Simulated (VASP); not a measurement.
# SnTe (Fm-3m) in VASP: single point with PBEsol

Aim: the single point of SnTe with PBEsol.

Everything below comes from runs of VASP 6.6.1. Logs are shortened: lines on timing, memory, paths and dates and some standing lists are left out, and cuts for length are marked.

### 1 The cell of the first run

Symmetry: Fm-3m, No. 225, cubic system. Conventional cell: a = 6.288 Å, b = 6.288 Å, c = 6.288 Å, α = 90.00°, β = 90.00°, γ = 90.00°. Sn (site symmetry m-3m) has 6 Te at 3.14 Å within 4.1 Å. Within 4.1 Å of Te (site symmetry m-3m) lie 6 Sn at 3.14 Å.

### 2 Single point, PBEsol

File INCAR:

```
  PREC = Accurate
  ENCUT = 500
  EDIFF = 1E-6
  ISMEAR = 0
  SIGMA = 0.01
  LREAL = F
  LASPH = T
  NELM = 120
  ALGO = Normal
  ISIF = 2
  LWAVE = F
  LCHARG = T
  GGA = PS
  LELF = T
  LVHAR = T
  NBANDS = 17
  GGA_COMPAT = F
```

File KPOINTS:

```
regular mesh
0
Gamma
  10 10 10
```

File POSCAR:

```
SnTe
1.0
    0.0000000000      3.1441240262      3.1441240262
    3.1441240262      0.0000000000      3.1441240262
    3.1441240262      3.1441240262      0.0000000000
Sn Te
1 1
Direct
    0.0000000000      0.0000000000      0.0000000000
    0.5000000000      0.5000000000      0.5000000000
```

Potentials or basis: VASP PAW PBE potentials, release 64 (Sn_d, Te).

Started as:

```bash
> cat potpaw_PBE.64/Sn_d/POTCAR potpaw_PBE.64/Te/POTCAR > POTCAR
> mpirun -np 1 vasp_std > vasp.out
```

OUTCAR:

```text
PREC = Accurate
   ENCUT = 500
   EDIFF = 1E-6
   ISMEAR = 0
   LREAL = F
   LASPH = T
   NELM = 120
   ISIF = 2
   GGA = PS

 ion  position               nearest neighbor table
   1  0.000  0.000  0.000-   2 3.14   2 3.14   2 3.14   2 3.14   2 3.14   2 3.14
   2  0.500  0.500  0.500-   1 3.14   1 3.14   1 3.14   1 3.14   1 3.14   1 3.14

  LATTYP: Found a face centered cubic cell.
 ALAT       =     6.2882480524

  Lattice vectors:

 A1 = (   0.0000000000,   3.1441240262,   3.1441240262)
 A2 = (   3.1441240262,   0.0000000000,   3.1441240262)
 A3 = (   3.1441240262,   3.1441240262,   0.0000000000)

Analysis of symmetry for initial positions (statically):
=====================================================================
 Subroutine PRICEL returns:
 Original cell was already a primitive cell.

 Routine SETGRP: Setting up the symmetry group for a
 face centered cubic supercell.

 Subroutine GETGRP returns: Found 48 space group operations
 (whereof 48 operations were pure point group operations)
 out of a pool of 48 trial point group operations.

The static configuration has the point symmetry O_h .

Analysis of symmetry for dynamics (positions and initial velocities):
=====================================================================
 Subroutine PRICEL returns:
 Original cell was already a primitive cell.

 Routine SETGRP: Setting up the symmetry group for a
 face centered cubic supercell.

 Subroutine GETGRP returns: Found 48 space group operations
 (whereof 48 operations were pure point group operations)
 out of a pool of 48 trial point group operations.

The dynamic configuration has the point symmetry O_h .

 Subroutine INISYM returns: Found 48 space group operations
 (whereof 48 operations are pure point group operations),
 and found     1 'primitive' translations

----------------------------------------------------------------------------------------

                                     Primitive cell

  volume of cell :      62.1626

  direct lattice vectors                    reciprocal lattice vectors
     0.000000000  3.144124026  3.144124026    -0.159026806  0.159026806  0.159026806
     3.144124026  0.000000000  3.144124026     0.159026806 -0.159026806  0.159026806
     3.144124026  3.144124026  0.000000000     0.159026806  0.159026806 -0.159026806

  length of vectors
     4.446462840  4.446462840  4.446462840     0.275442507  0.275442507  0.275442507

[... 79 lines left out ...]
   NELM   =    120;   NELMIN=  2; NELMDL= -5     # of ELM steps
   EDIFF  = 0.1E-05   stopping-criterion for ELM
   LREAL  =      F    real-space projection
   EDIFFG = 0.1E-04   stopping-criterion for IOM
   NSW    =      0    number of steps for IOM
   IBRION =     -1    ionic relax: 0-MD 1-quasi-New 2-CG
   NFREE  =      0    steps in history (QN), initial steepest desc. (CG)
   ISIF   =      2    stress and relaxation
   ISYM   =      2    0-nonsym 1-usesym 2-fastsym
   POTIM  = 0.5000    time-step for ionic-motion
   TEBEG  =    0.0;   TEEND  =   0.0 temperature during run
   PSTRESS=    0.0 pullay stress
   NELECT =      20.0000    total number of electrons
   NUPDOWN=      -1.0000    fix difference up-down
   EMIN   =  10.00;   EMAX   =-10.00  energy-range for DOS
   EFERMI =   0.00;   METHOD = LEGACY
   ISMEAR =     0;   SIGMA  =   0.01  broadening in eV -4-tet -1-fermi 0-gaus
   EFERMI_NEDOS =   21; number of points for ismear=-14 and -15
   IALGO  =     38    algorithm
   IMIX   =      4    mixing-type and parameters
     AMIX     =   0.40;   BMIX     =  1.00
     AMIX_MAG =   1.60;   BMIX_MAG =  1.00
  volume/ion in A,a.u.               =      31.08       209.75
  Fermi-wavevector in a.u.,A,eV,Ry     =   1.121782  2.119861 17.121504  1.258395
  Thomas-Fermi vector in A             =   2.258438
   LORBIT       =      0    0 simple, 1 ext, 2 COOP (PROOUT), +10 PAW based schemes
   GGA     = PS    functional components
   LHFCALC =     F    Hartree Fock is set to
   AEXX    =    0.0000 exact exchange contribution
   IVDW    =     0    specifies the selected vdW correction
   LEPSILON=     F    determine dielectric tensor
   LRPA    =     F    only Hartree local field effects (RPA)
 non-spin polarized calculation
 Gauss-broadening in eV      SIGMA  =   0.01
  energy-cutoff  :      500.00
  volume of cell :       62.16
 maximum number of plane-waves:      1596
   NGX = 17   NGY = 17   NGZ = 17

 number of electron      20.0000012 magnetization

 Free energy of the ion-electron system (eV)
  ---------------------------------------------------
  ext. energy  EPLUGINS =         0.00000000
  ---------------------------------------------------
  free energy    TOTEN  =        -8.33894594 eV

  energy without entropy =       -8.33894594  energy(sigma->0) =       -8.33894594

 E-fermi :   6.9258     XC(G=0):  -9.6815

 val. band max:        6.8298480931   @ k =   0.5000   0.0000   0.0000
 cond. band min:       6.9908918389   @ k =   0.5000   0.0000   0.0000
 fundamental gap:      0.1610437458
 Fermi energy:         6.9257795326

 k-point     1 :       0.0000    0.0000    0.0000
  band No.  band energies     occupation
      1     -14.8998      2.00000
      2     -14.8998      2.00000
      3     -14.8925      2.00000
      4     -14.8925      2.00000
      5     -14.8925      2.00000
      6      -5.9832      2.00000
[... 457 lines left out ...]
      4     -14.8839      2.00000
      5     -14.8835      2.00000
      6      -4.7736      2.00000
[... 9 lines left out ...]
     16      16.0784      0.00000
     17      16.5308      0.00000

 [... further k-points ...]

------------------------ aborting loop because EDIFF is reached ----------------------------------------

  FORCE on cell =-STRESS in cart. coord.  units (eV):
  Direction    XX          YY          ZZ          XY          YZ          ZX
  --------------------------------------------------------------------------------------
  -------------------------------------------------------------------------------------
  Total       -0.0089833     -0.0089833     -0.0089833     -0.0000000     -0.0000000     -0.0000000
  in kB       -0.2315352     -0.2315352     -0.2315352     -0.0000000     -0.0000000     -0.0000000
  external PRESSURE =      -0.2315352 kB  Pullay stress =       0.0000000 kB

 VOLUME and BASIS-vectors are now :
 -----------------------------------------------------------------------------
  energy-cutoff  :      500.00
  volume of cell :       62.16
      direct lattice vectors                 reciprocal lattice vectors
     0.000000000  3.144124026  3.144124026    -0.159026806  0.159026806  0.159026806
     3.144124026  0.000000000  3.144124026     0.159026806 -0.159026806  0.159026806
     3.144124026  3.144124026  0.000000000     0.159026806  0.159026806 -0.159026806

 POSITION                                       TOTAL-FORCE (eV/Angst)
 -----------------------------------------------------------------------------------
      0.00000      0.00000      0.00000        -0.000000     -0.000000     -0.000000
      3.14412      3.14412      3.14412         0.000000      0.000000      0.000000
 -----------------------------------------------------------------------------------
    total drift:                                0.000000     -0.000000     -0.000000

  FREE ENERGIE OF THE ION-ELECTRON SYSTEM (eV)
  ---------------------------------------------------
  free  energy   TOTEN  =        -8.3389459379 eV

  energy  without entropy=       -8.3389459379  energy(sigma->0) =       -8.33894594
```

Run time: 17 s. Hardware: 1 thread of Intel Xeon Platinum 8375C at 2.90GHz (Ice Lake), shared host; peak memory 0.2 GiB.

What came out:

```
Free energy            : -8.3389 eV
Pressure               : 0.0 GPa
Band gap on the k mesh : 0.16 eV
```

Caveat: semilocal functionals underestimate gaps, and a narrow one can read as zero; the PAW data sets were made with another functional, which shifts forces and pressure a little; spin-orbit coupling is left out, which moves the levels of the heavy elements.
